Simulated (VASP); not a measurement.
# Zn2Se (P6/mmm) in VASP: single point with PBE

Aim: the single point of Zn2Se with PBE.

Program: VASP 6.6.1. These are calculated values, not measurements. Logs are shortened: lines on timing, memory, paths and dates and some standing lists are left out, and cuts for length are marked.

## Step 1: The cell of the first run

It takes space group P6/mmm (No. 191, hexagonal). The conventional cell has a = 3.790 Å, b = 3.790 Å, c = 4.092 Å, α = 90.00°, β = 90.00°, γ = 120.00°. Within 3.0 Å of Zn (site symmetry -6m2) lie 3 Zn at 2.19 Å and 6 Se at 3.00 Å. Within 3.9 Å of Se (site symmetry 6/mmm) lie 12 Zn at 3.00 Å and 6 Se at 3.79 Å.

## Step 2: Single point, PBE

File INCAR:

```
  PREC = Accurate
  ENCUT = 500
  EDIFF = 1E-6
  ISMEAR = 0
  SIGMA = 0.1
  LREAL = False
  LASPH = True
  NELM = 120
  ALGO = Normal
  ISIF = 2
  LWAVE = False
  LCHARG = False
  GGA = PE
  NBANDS = 22
  GGA_COMPAT = False
```

File KPOINTS:

```
regular mesh
0
Gamma
  6 6 4
```

File POSCAR:

```
Zn2Se
1.0
    3.7895878606      0.0000000000      0.0000000000
   -1.8947939303      3.2818793572      0.0000000000
    0.0000000000      0.0000000000      4.0917476900
Zn Se
2 1
Direct
    0.3333333333      0.6666666667      0.5000000000
    0.6666666667      0.3333333333      0.5000000000
    0.0000000000      0.0000000000      0.0000000000
```

Potentials or basis: VASP PAW PBE potentials, release 64 (Zn, Se).

The run is started by

```
> cat potpaw_PBE.64/Zn/POTCAR potpaw_PBE.64/Se/POTCAR > POTCAR
> mpirun -np 1 vasp_std > vasp.out
```

OUTCAR:

```text
PREC = Accurate
   ENCUT = 500
   EDIFF = 1E-6
   ISMEAR = 0
   LREAL = False
   LASPH = True
   NELM = 120
   ISIF = 2
   GGA = PE

 ion  position               nearest neighbor table
   1  0.333  0.667  0.500-   2 2.19   2 2.19   2 2.19
   2  0.667  0.333  0.500-   1 2.19   1 2.19   1 2.19
   3  0.000  0.000  0.000-

  LATTYP: Found a hexagonal cell.
 ALAT       =     3.7895878606
 C/A-ratio  =     1.0797342193

  Lattice vectors:

 A1 = (   3.7895878606,   0.0000000000,   0.0000000000)
 A2 = (  -1.8947939303,   3.2818793572,   0.0000000000)
 A3 = (   0.0000000000,   0.0000000000,   4.0917476900)

Analysis of symmetry for initial positions (statically):
=====================================================================
 Subroutine PRICEL returns:
 Original cell was already a primitive cell.

 Routine SETGRP: Setting up the symmetry group for a
 hexagonal supercell.

 Subroutine GETGRP returns: Found 24 space group operations
 (whereof 24 operations were pure point group operations)
 out of a pool of 24 trial point group operations.

The static configuration has the point symmetry D_6h.

Analysis of symmetry for dynamics (positions and initial velocities):
=====================================================================
 Subroutine PRICEL returns:
 Original cell was already a primitive cell.

 Routine SETGRP: Setting up the symmetry group for a
 hexagonal supercell.

 Subroutine GETGRP returns: Found 24 space group operations
 (whereof 24 operations were pure point group operations)
 out of a pool of 24 trial point group operations.

The dynamic configuration has the point symmetry D_6h.

 Subroutine INISYM returns: Found 24 space group operations
 (whereof 24 operations are pure point group operations),
 and found     1 'primitive' translations

----------------------------------------------------------------------------------------

                                     Primitive cell

  volume of cell :      50.8889

  direct lattice vectors                    reciprocal lattice vectors
     3.789587861  0.000000000  0.000000000     0.263880938  0.152351731  0.000000000
    -1.894793930  3.281879357  0.000000000     0.000000000  0.304703461  0.000000000
[... 77 lines left out ...]
   ISPIN  =      1    spin polarized calculation?
   LNONCOLLINEAR =      F non collinear calculations
   LSORBIT =      F    spin-orbit coupling
   LASPH  =      T    aspherical Exc in radial PAW
   ENCUT  =  500.0 eV  36.75 Ry    6.06 a.u.   6.91  6.91  7.46*2*pi/ulx,y,z
   NELM   =    120;   NELMIN=  2; NELMDL= -5     # of ELM steps
   EDIFF  = 0.1E-05   stopping-criterion for ELM
   LREAL  =      F    real-space projection
   EDIFFG = 0.1E-04   stopping-criterion for IOM
   NSW    =      0    number of steps for IOM
   IBRION =     -1    ionic relax: 0-MD 1-quasi-New 2-CG
   NFREE  =      0    steps in history (QN), initial steepest desc. (CG)
   ISIF   =      2    stress and relaxation
   ISYM   =      2    0-nonsym 1-usesym 2-fastsym
   POTIM  = 0.5000    time-step for ionic-motion
   TEBEG  =    0.0;   TEEND  =   0.0 temperature during run
   PSTRESS=    0.0 pullay stress
   NELECT =      30.0000    total number of electrons
   NUPDOWN=      -1.0000    fix difference up-down
   EMIN   =  10.00;   EMAX   =-10.00  energy-range for DOS
   EFERMI =   0.00;   METHOD = LEGACY
   ISMEAR =     0;   SIGMA  =   0.10  broadening in eV -4-tet -1-fermi 0-gaus
   EFERMI_NEDOS =   21; number of points for ismear=-14 and -15
   IALGO  =     38    algorithm
   IMIX   =      4    mixing-type and parameters
     AMIX     =   0.40;   BMIX     =  1.00
     AMIX_MAG =   1.60;   BMIX_MAG =  1.00
  volume/ion in A,a.u.               =      16.96       114.47
  Fermi-wavevector in a.u.,A,eV,Ry     =   1.372695  2.594018 25.637349  1.884292
  Thomas-Fermi vector in A             =   2.498279
   LORBIT       =      0    0 simple, 1 ext, 2 COOP (PROOUT), +10 PAW based schemes
   GGA     = PE    functional components
   LHFCALC =     F    Hartree Fock is set to
   AEXX    =    0.0000 exact exchange contribution
   IVDW    =     0    specifies the selected vdW correction
   LEPSILON=     F    determine dielectric tensor
   LRPA    =     F    only Hartree local field effects (RPA)
 non-spin polarized calculation
 Gauss-broadening in eV      SIGMA  =   0.10
  energy-cutoff  :      500.00
  volume of cell :       50.89
 maximum number of plane-waves:      1305
 NGX is ok and might be reduce to    28

 number of electron      29.9999974 magnetization

 Free energy of the ion-electron system (eV)
  ---------------------------------------------------
  ext. energy  EPLUGINS =         0.00000000
  ---------------------------------------------------
  free energy    TOTEN  =        -4.36833773 eV

  energy without entropy =       -4.36041697  energy(sigma->0) =       -4.36437735

 E-fermi :   3.9516     XC(G=0): -11.0113

 val. band max:        3.9421146711   @ k =   0.1667  -0.0000   0.2500
 cond. band min:       4.0427021876   @ k =   0.1667   0.1667   0.2500
 fundamental gap:      0.1005875165
 Fermi energy:         3.9516041224

 k-point     1 :       0.0000    0.0000    0.0000
  band No.  band energies     occupation
      1     -10.3002      2.00000
      2      -4.8119      2.00000
      3      -4.2600      2.00000
      4      -4.2600      2.00000
      5      -4.1407      2.00000
      6      -4.1407      2.00000
[... 514 lines left out ...]
     21      15.7035      0.00000
     22      15.8903      0.00000

------------------------ aborting loop because EDIFF is reached ----------------------------------------

  FORCE on cell =-STRESS in cart. coord.  units (eV):
  Direction    XX          YY          ZZ          XY          YZ          ZX
  --------------------------------------------------------------------------------------
  -------------------------------------------------------------------------------------
  Total        8.6282053      8.6282053     -1.1127149      0.0000000      0.0000000      0.0000000
  in kB      271.6486881    271.6486881    -35.0324935      0.0000000      0.0000000      0.0000000
  external PRESSURE =     169.4216276 kB  Pullay stress =       0.0000000 kB

 VOLUME and BASIS-vectors are now :
 -----------------------------------------------------------------------------
  energy-cutoff  :      500.00
  volume of cell :       50.89
      direct lattice vectors                 reciprocal lattice vectors
     3.789587861  0.000000000  0.000000000     0.263880938  0.152351731  0.000000000
    -1.894793930  3.281879357  0.000000000     0.000000000  0.304703461  0.000000000
     0.000000000  0.000000000  4.091747690     0.000000000  0.000000000  0.244394346

 POSITION                                       TOTAL-FORCE (eV/Angst)
 -----------------------------------------------------------------------------------
     -0.00000      2.18792      2.04587         0.000000     -0.000000      0.000000
      1.89479      1.09396      2.04587        -0.000000      0.000000      0.000000
      0.00000      0.00000      0.00000         0.000000      0.000000      0.000000
 -----------------------------------------------------------------------------------
    total drift:                               -0.000000      0.000000     -0.000000

  FREE ENERGIE OF THE ION-ELECTRON SYSTEM (eV)
  ---------------------------------------------------
  free  energy   TOTEN  =        -4.3683377276 eV

  energy  without entropy=       -4.3604169718  energy(sigma->0) =       -4.36437735
```

OSZICAR:

```text
N       E                     dE             d eps       ncg     rms          rms(c)
DAV:   1     0.163926517797E+03    0.16393E+03   -0.14442E+04   924   0.182E+03
DAV:   2     0.616646243871E+01   -0.15776E+03   -0.15111E+03   948   0.338E+02
DAV:   3    -0.459198043369E+01   -0.10758E+02   -0.10587E+02  1088   0.878E+01
DAV:   4    -0.473548058795E+01   -0.14350E+00   -0.14343E+00  1002   0.974E+00
DAV:   5    -0.473607339211E+01   -0.59280E-03   -0.59280E-03  1092   0.619E-01    0.645E+00
DAV:   6    -0.439317750659E+01    0.34290E+00   -0.14387E+00  1222   0.266E+01    0.476E+00
DAV:   7    -0.437518227250E+01    0.17995E-01   -0.12995E-01  1096   0.555E+00    0.245E+00
DAV:   8    -0.436846003612E+01    0.67222E-02   -0.15561E-02  1040   0.104E+00    0.194E-01
DAV:   9    -0.436830228800E+01    0.15775E-03   -0.87979E-04  1260   0.281E-01    0.783E-02
DAV:  10    -0.436833484826E+01   -0.32560E-04   -0.27976E-04  1110   0.136E-01    0.235E-02
DAV:  11    -0.436833828714E+01   -0.34389E-05   -0.32714E-05  1008   0.538E-02    0.100E-02
DAV:  12    -0.436833772757E+01    0.55957E-06   -0.16618E-06   842   0.838E-03
   1 F= -.43683377E+01 E0= -.43643773E+01  d E =-.792076E-02
```

Wall time 23 s (1 thread of Intel Xeon 8481C, shared host); peak memory 0.17 GiB.

Results:

| Quantity | Value |
| --- | --- |
| Free energy | -4.3683 eV |
| Pressure | 16.9 GPa |
| Band gap on the k mesh | zero (bands 15 and 16 overlap by 5.22 eV) |

Stress tensor (GPa, compression positive):
```
27.16  0.00  0.00
 0.00 27.16  0.00
 0.00  0.00 -3.50
```

Levels at points of the mesh, in eV from the Fermi level:
| k point | band 11 | band 12 | band 13 | band 14 | band 15 | band 16 | band 17 | band 18 | band 19 | band 20 |
| --- | --- | --- | --- | --- | --- | --- | --- | --- | --- | --- |
| (0.00, 0.00, 0.00) | -7.18 | -5.02 | -3.92 | -1.07 | -1.07 | 3.54 | 3.54 | 4.71 | 6.65 | 7.08 |
| (0.50, 0.00, 0.00) | -7.01 | -6.17 | -2.83 | -2.54 | -1.84 | 0.93 | 2.64 | 3.96 | 4.33 | 7.76 |
| (0.00, 0.00, 0.50) | -7.30 | -7.14 | -0.75 | -0.75 | 1.60 | 1.72 | 4.60 | 4.60 | 6.76 | 6.76 |
| (0.50, 0.00, 0.50) | -7.00 | -5.90 | -4.75 | -4.44 | -1.39 | 1.09 | 1.81 | 2.93 | 8.38 | 9.08 |

Caveat: the k points lie up to 0.38 Å⁻¹ apart, too coarse for converged energies and pressures of a metal.

The gap in the log of VASP goes by the Fermi energy; the results here count the filled bands.